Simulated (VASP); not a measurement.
# CrTeSe in VASP: notebook

CrTeSe is run at these levels: PBE, LDA; tasks: single point.

Program: VASP 6.6.1. These are calculated values, not measurements. Logs are shortened: lines on timing, memory, paths and dates and some standing lists are left out, and cuts for length are marked.

### 1 The cell of the first run

The cell holds a slab with vacuum, 3 atoms: a = 3.351 Å, b = 3.351 Å, c = 30.753 Å, α = 90.00°, β = 90.00°, γ = 120.00°.

### 2 Single point, PBE

INCAR

```
PREC = Accurate
ENCUT = 520
EDIFF = 1E-6
ISMEAR = -1
SIGMA = 0.02
LREAL = F
LASPH = T
NELM = 100
ALGO = Normal
ISIF = 2
LWAVE = F
LCHARG = T
LDIPOL = T
IDIPOL = 3
DIPOL = 0.5 0.5 0.293
GGA = PE
LELF = T
LVHAR = T
LVACPOTAV = T
NBANDS = 19
```

KPOINTS

```
regular mesh
0
Gamma
  12 12 1
```

POSCAR

```
CrTeSe
1.0
    3.3512119266      0.0000000000      0.0000000000
   -1.6756059633      2.9022346619      0.0000000000
    0.0000000000      0.0000000000     30.7528300408
Cr Se Te
1 1 1
Direct
    0.3333333333      0.6666666667      0.2955435602
    0.6666666667      0.3333333333      0.3444987368
    0.6666666667      0.3333333333      0.2379256807
```

Potentials or basis: VASP PAW PBE potentials, release 64 (Cr_pv, Se, Te).

Run with:

```
cat potpaw_PBE.64/Cr_pv/POTCAR potpaw_PBE.64/Se/POTCAR potpaw_PBE.64/Te/POTCAR > POTCAR
mpirun -np 1 vasp_std > vasp.out
```

OUTCAR:

```text
PREC = Accurate
   ENCUT = 520
   EDIFF = 1E-6
   ISMEAR = -1
   LREAL = F
   LASPH = T
   NELM = 100
   ISIF = 2
   GGA = PE

 ion  position               nearest neighbor table
   1  0.333  0.667  0.296-   2 2.45   2 2.45   2 2.45   3 2.62   3 2.62   3 2.62
   2  0.667  0.333  0.344-   1 2.45   1 2.45   1 2.45
   3  0.667  0.333  0.238-   1 2.62   1 2.62   1 2.62

  LATTYP: Found a hexagonal cell.
 ALAT       =     3.3512119266
 C/A-ratio  =     9.1766294446

  Lattice vectors:

 A1 = (   3.3512119266,   0.0000000000,   0.0000000000)
 A2 = (  -1.6756059633,   2.9022346619,   0.0000000000)
 A3 = (   0.0000000000,   0.0000000000,  30.7528300408)

Analysis of symmetry for initial positions (statically):
=====================================================================
 Subroutine PRICEL returns:
 Original cell was already a primitive cell.

 Routine SETGRP: Setting up the symmetry group for a
 hexagonal supercell.

 Subroutine GETGRP returns: Found  6 space group operations
 (whereof  6 operations were pure point group operations)
 out of a pool of 24 trial point group operations.

The static configuration has the point symmetry C_3v.

Analysis of symmetry for dynamics (positions and initial velocities):
=====================================================================
 Subroutine PRICEL returns:
 Original cell was already a primitive cell.

 Routine SETGRP: Setting up the symmetry group for a
 hexagonal supercell.

 Subroutine GETGRP returns: Found  6 space group operations
 (whereof  6 operations were pure point group operations)
 out of a pool of 24 trial point group operations.

The dynamic configuration has the point symmetry C_3v.

 Subroutine INISYM returns: Found  6 space group operations
 (whereof  6 operations are pure point group operations),
 and found     1 'primitive' translations

----------------------------------------------------------------------------------------

                                     Primitive cell

  volume of cell :     299.1021

  direct lattice vectors                    reciprocal lattice vectors
     3.351211927  0.000000000  0.000000000     0.298399511  0.172281038  0.000000000
    -1.675605963  2.902234662  0.000000000     0.000000000  0.344562076  0.000000000
     0.000000000  0.000000000 30.752830041     0.000000000  0.000000000  0.032517333

  length of vectors
     3.351211927  3.351211927 30.752830041     0.344562076  0.344562076  0.032517333

  position of ions in fractional coordinates (direct lattice)
     0.333333333  0.666666667  0.295543560
     0.666666667  0.333333333  0.344498737
     0.666666667  0.333333333  0.237925681

  ion indices of the primitive-cell ions
   primitive index   ion index
                 1           1
                 2           2
                 3           3

----------------------------------------------------------------------------------------

 KPOINTS: regular mesh

Automatic generation of k-mesh.
 Grid dimensions read from file:
 generate k-points for:   12   12    1

 Generating k-lattice:

  Cartesian coordinates                     Fractional coordinates (reciprocal lattice)
     0.024866626  0.014356753  0.000000000     0.083333333 -0.000000000  0.000000000
     0.000000000  0.028713506  0.000000000     0.000000000  0.083333333  0.000000000
     0.000000000  0.000000000  0.032517333     0.000000000  0.000000000  1.000000000

  Length of vectors
     0.028713506  0.028713506  0.032517333

  Shift w.r.t. Gamma in fractional coordinates (k-lattice)
     0.000000000  0.000000000  0.000000000

 Subroutine IBZKPT returns following result:
 ===========================================

 Found     19 irreducible k-points:

 Following reciprocal coordinates:
            Coordinates               Weight
  0.000000  0.000000  0.000000      1.000000
  0.083333  0.000000  0.000000      6.000000
  0.166667 -0.000000  0.000000      6.000000
  0.250000 -0.000000  0.000000      6.000000
  0.333333 -0.000000  0.000000      6.000000
  0.416667  0.000000  0.000000      6.000000
[... 11 lines left out ...]
  0.333333  0.250000  0.000000     12.000000
  0.333333  0.333333  0.000000      2.000000
   k-points           NKPTS =     19   k-points in BZ     NKDIM =     19   number of bands    NBANDS=     19
   number of dos      NEDOS =    301   number of ions     NIONS =      3
   total plane-waves  NPLWV = 188160
   dimension x,y,z NGX =    28 NGY =   28 NGZ =  240
   dimension x,y,z NGXF=    56 NGYF=   56 NGZF=  480
   ions per type =               1   1   1
   NGX,Y,Z   is equivalent  to a cutoff of  13.89, 13.89, 12.97 a.u.
   NGXF,Y,Z  is equivalent  to a cutoff of  27.78, 27.78, 25.95 a.u.
 SYSTEM =  unknown system
   PREC   = accura    normal or accurate (medium, high low for compatibility)
   ISTART =      0    job   : 0-new  1-cont  2-samecut
   ICHARG =      2    charge: 1-file 2-atom 10-const
   ISPIN  =      1    spin polarized calculation?
   LNONCOLLINEAR =      F non collinear calculations
   LSORBIT =      F    spin-orbit coupling
   LASPH  =      T    aspherical Exc in radial PAW
   ENCUT  =  520.0 eV  38.22 Ry    6.18 a.u.   6.23  6.23 57.18*2*pi/ulx,y,z
   NELM   =    100;   NELMIN=  2; NELMDL= -5     # of ELM steps
   EDIFF  = 0.1E-05   stopping-criterion for ELM
   LREAL  =      F    real-space projection
   EDIFFG = 0.1E-04   stopping-criterion for IOM
   NSW    =      0    number of steps for IOM
   IBRION =     -1    ionic relax: 0-MD 1-quasi-New 2-CG
   NFREE  =      0    steps in history (QN), initial steepest desc. (CG)
   ISIF   =      2    stress and relaxation
   ISYM   =      2    0-nonsym 1-usesym 2-fastsym
   POTIM  = 0.5000    time-step for ionic-motion
   TEBEG  =    0.0;   TEEND  =   0.0 temperature during run
   PSTRESS=    0.0 pullay stress
   NELECT =      24.0000    total number of electrons
   NUPDOWN=      -1.0000    fix difference up-down
   EMIN   =  10.00;   EMAX   =-10.00  energy-range for DOS
   EFERMI =   0.00;   METHOD = LEGACY
   ISMEAR =    -1;   SIGMA  =   0.02  broadening in eV -4-tet -1-fermi 0-gaus
   EFERMI_NEDOS =   21; number of points for ismear=-14 and -15
   IALGO  =     38    algorithm
   IMIX   =      4    mixing-type and parameters
     AMIX     =   0.40;   BMIX     =  1.00
     AMIX_MAG =   1.60;   BMIX_MAG =  1.00
  volume/ion in A,a.u.               =      99.70       672.81
  Fermi-wavevector in a.u.,A,eV,Ry     =   0.706110  1.334354  6.783738  0.498591
  Thomas-Fermi vector in A             =   1.791802
   LORBIT       =      0    0 simple, 1 ext, 2 COOP (PROOUT), +10 PAW based schemes
   GGA     = PE    functional components
   LHFCALC =     F    Hartree Fock is set to
   AEXX    =    0.0000 exact exchange contribution
   IVDW    =     0    specifies the selected vdW correction
   LEPSILON=     F    determine dielectric tensor
   LRPA    =     F    only Hartree local field effects (RPA)
 non-spin polarized calculation
  energy-cutoff  :      520.00
  volume of cell :      299.10
 maximum number of plane-waves:      8107
 NGX is ok and might be reduce to    28
   NGX = 13   NGY = 13   NGZ =115

 number of electron      23.9999995 magnetization

 dipolmoment           0.000000      0.000000      0.042820 electrons x Angstroem

 Free energy of the ion-electron system (eV)
  ---------------------------------------------------
  ext. energy  EPLUGINS =         0.00000000
  ---------------------------------------------------
  free energy    TOTEN  =       -16.92723580 eV

  energy without entropy =      -16.92723579  energy(sigma->0) =      -16.92723579

 E-fermi :  -2.2428     XC(G=0):  -2.6105

 val. band max:       -2.5632352457   @ k =   0.0000   0.0000   0.0000
 cond. band min:      -1.9449754647   @ k =   0.3333   0.3333   0.0000
 fundamental gap:      0.6182597809
 Fermi energy:        -2.2427595210

 k-point     1 :       0.0000    0.0000    0.0000
  band No.  band energies     occupation
      1     -45.4123      2.00000
      2     -45.3717      2.00000
      3     -45.3717      2.00000
      4     -16.4657      2.00000
      5     -15.2569      2.00000
      6      -7.7764      2.00000
[... 11 lines left out ...]
     18       2.2569      0.00000
     19       2.4212      0.00000

 k-point     2 :       0.0833    0.0000    0.0000
  band No.  band energies     occupation
      1     -45.4117      2.00000
      2     -45.3748      2.00000
      3     -45.3725      2.00000
      4     -16.3779      2.00000
      5     -15.1660      2.00000
      6      -7.6749      2.00000
[... 11 lines left out ...]
     18       2.3886      0.00000
     19       2.5581      0.00000

 k-point     3 :       0.1667   -0.0000    0.0000
  band No.  band energies     occupation
      1     -45.4101      2.00000
      2     -45.3832      2.00000
      3     -45.3745      2.00000
      4     -16.1270      2.00000
      5     -14.8962      2.00000
      6      -7.3853      2.00000
[... 11 lines left out ...]
     18       2.7583      0.00000
     19       2.9235      0.00000

 k-point     4 :       0.2500   -0.0000    0.0000
  band No.  band energies     occupation
      1     -45.4078      2.00000
      2     -45.3947      2.00000
      3     -45.3772      2.00000
      4     -15.7538      2.00000
      5     -14.4599      2.00000
      6      -6.9712      2.00000
[... 297 lines left out ...]
     18       4.0151      0.00000
     19       4.5804      0.00000

 k-point    18 :       0.3333    0.2500    0.0000
  band No.  band energies     occupation
      1     -45.4099      2.00000
      2     -45.4025      2.00000
      3     -45.3957      2.00000
      4     -14.7045      2.00000
      5     -12.7977      2.00000
      6      -7.6703      2.00000
[... 11 lines left out ...]
     18       3.4815      0.00000
     19       5.1242      0.00000

 k-point    19 :       0.3333    0.3333    0.0000
  band No.  band energies     occupation
      1     -45.4067      2.00000
      2     -45.4022      2.00000
      3     -45.4009      2.00000
      4     -14.6400      2.00000
      5     -12.6623      2.00000
      6      -7.2108      2.00000
[... 11 lines left out ...]
     18       2.7246      0.00000
     19       5.1371      0.00000

------------------------ aborting loop because EDIFF is reached ----------------------------------------

  FORCE on cell =-STRESS in cart. coord.  units (eV):
  Direction    XX          YY          ZZ          XY          YZ          ZX
  --------------------------------------------------------------------------------------
  -------------------------------------------------------------------------------------
  Total       -0.0127657     -0.0127657      0.0051099      0.0000000      0.0000000     -0.0000000
  in kB       -0.0683811     -0.0683811      0.0273718      0.0000000      0.0000000     -0.0000000
  external PRESSURE =      -0.0364634 kB  Pullay stress =       0.0000000 kB

 VOLUME and BASIS-vectors are now :
 -----------------------------------------------------------------------------
  energy-cutoff  :      520.00
  volume of cell :      299.10
      direct lattice vectors                 reciprocal lattice vectors
     3.351211927  0.000000000  0.000000000     0.298399511  0.172281038  0.000000000
    -1.675605963  2.902234662  0.000000000     0.000000000  0.344562076  0.000000000
     0.000000000  0.000000000 30.752830041     0.000000000  0.000000000  0.032517333

 POSITION                                       TOTAL-FORCE (eV/Angst)
 -----------------------------------------------------------------------------------
     -0.00000      1.93482      9.08880        -0.000000     -0.000000     -0.013528
      1.67561      0.96741     10.59431         0.000000     -0.000000      0.011307
      1.67561      0.96741      7.31689        -0.000000      0.000000      0.002221
 -----------------------------------------------------------------------------------
    total drift:                                0.000000     -0.000000     -0.000787

  FREE ENERGIE OF THE ION-ELECTRON SYSTEM (eV)
  ---------------------------------------------------
  free  energy   TOTEN  =       -16.9272357978 eV

  energy  without entropy=      -16.9272357911  energy(sigma->0) =      -16.92723579

 vacuum level on the upper side and lower side of the slab         2.893         2.096
```

It took 5.7 min on 1 thread of Oxide Virtual Turin-like, shared host; peak memory 0.47 GiB.

What came out:

| Quantity | Value |
| --- | --- |
| Free energy | -16.9272 eV |
| Largest force | 0.014 eV/Å |
| Band gap on the k mesh | 0.62 eV (least direct gap 0.65 eV) |

Forces in eV/Å, atoms in the order of the input:
```
Cr   0.000  0.000 -0.014
Se   0.000  0.000  0.011
Te   0.000  0.000  0.002
```

Caveat: semilocal functionals underestimate gaps, and a narrow one can read as zero; spin-orbit coupling is left out, which moves the levels of the heavy elements.

(Continued in part 2 of 2.)
